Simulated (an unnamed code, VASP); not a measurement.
# CoO in VASP and in the unnamed code

File INCAR:

```
PREC = Accurate ; ENCUT = 520
EDIFF = 1E-6 ; ISMEAR = 0
SIGMA = 0.05 ; LREAL = F
LASPH = T ; NELM = 150
ALGO = Normal ; ISIF = 2
LWAVE = F ; LCHARG = F
ISPIN = 2 ; MAGMOM = 2.24 -2.24 0 0
LORBIT = 11 ; LMAXMIX = 4
GGA = PE ; NBANDS = 27
KPAR = 4
```

The input KPOINTS:

```
regular mesh
0
Gamma
  12 12 6
```

File POSCAR:

```
CoO
1.0
    0.0103427173      2.2800918624      2.2325349575
    4.3995757155      2.2960498320      2.2367370710
    4.4056068164      4.5634353847      0.0169084231
Co O
2 2
Direct
   -0.0206678475      0.0127974131      0.0030927247
   -0.0305516183      0.0755063167      0.4233343510
    0.2370394658      0.2563839759      0.0120208326
    0.3141800001      0.1553122942      0.5615520917
```

Input for the unnamed code:

```yaml
crystal:
  lattice:
    - [0.0103427173, 2.2800918624, 2.2325349575]
    - [4.3995757155, 2.296049832, 2.236737071]
    - [4.4056068164, 4.5634353847, 0.0169084231]
  atoms:
    - { symbol: Co, position: [-0.0206678475, 0.0127974131, 0.0030927247], spin: 2.24 }
    - { symbol: O, position: [0.2370394658, 0.2563839759, 0.0120208326] }
    - { symbol: Co, position: [-0.0305516183, 0.0755063167, 0.423334351], spin: -2.24 }
    - { symbol: O, position: [0.3141800001, 0.1553122942, 0.5615520917] }
basis:
  ecutwfc: 420
  ecutrho_ratio: 4
kpoints:
  mp_grid: { grid: [12, 12, 6] }
hamiltonian:
  xc: pbe
scf:
  occupations: { method: gaussian, width: 0.05 }
output:
  forces: true
  stress: true
  eigenvalues: true
  populations: true
magnetization:
  spin_polarized: true
```

Change from the starting cell: all atoms moved at random (sigma 0.15 Å), cell strained at random (1 %).

Alike in both runs: task single point; functional PBE; k mesh 12 × 12 × 6; occupations gaussian, width 0.05 eV; collinear spin.

|  | VASP | unnamed code |
| --- | --- | --- |
| version | VASP 6.6.1 | unnamed code |
| potentials or method | VASP PAW PBE potentials, release 64 (Co, O) | scalar-relativistic, plane waves, PAW |
| plane-wave cutoff (eV) | 520 | 420 |
| valence electrons in the cell | 30 | 46 |

The unnamed code gave:

| Quantity | Value |
| --- | --- |
| gap on the k mesh at the Fermi level (eV) | none |
| pressure (GPa) | 10.6 |
| rms of the force components (eV/Å) | 2.027 |
| net moment per atom (μB) | 0.01 |
| size of the moment on the site where the two differ most (μB) | 1.71 |

**Question.** Estimate VASP's values.

**Answer.** gap on the k mesh at the Fermi level (eV): none; pressure (GPa): 10.6; rms of the force components (eV/Å): 2.044; net moment per atom (μB): 0.01; size of the moment on the site where the two differ most (μB): 2.00.

Site moments also hang on the region over which each program counts them. A gap of «none» marks a metal or a gap that the smearing closes. VASP's potentials hold 30 valence electrons a cell and the unnamed code's 46, so a difference there can come from the potentials and not from the codes.

How long it took:

- unnamed code: 100 s of wall time on 2 threads of an Arm Neoverse V2, started by `dft run input.yaml --threads 2 --pin off --max-ram 2662MiB --backend cpu --events-out ev --progress --plain --runs-dir out`.

Each time is that of a single run on a host shared with other jobs, which can slow it. A run may also have computed things that aren't shown. The unnamed code was a development build. These times show the scale of the cost.
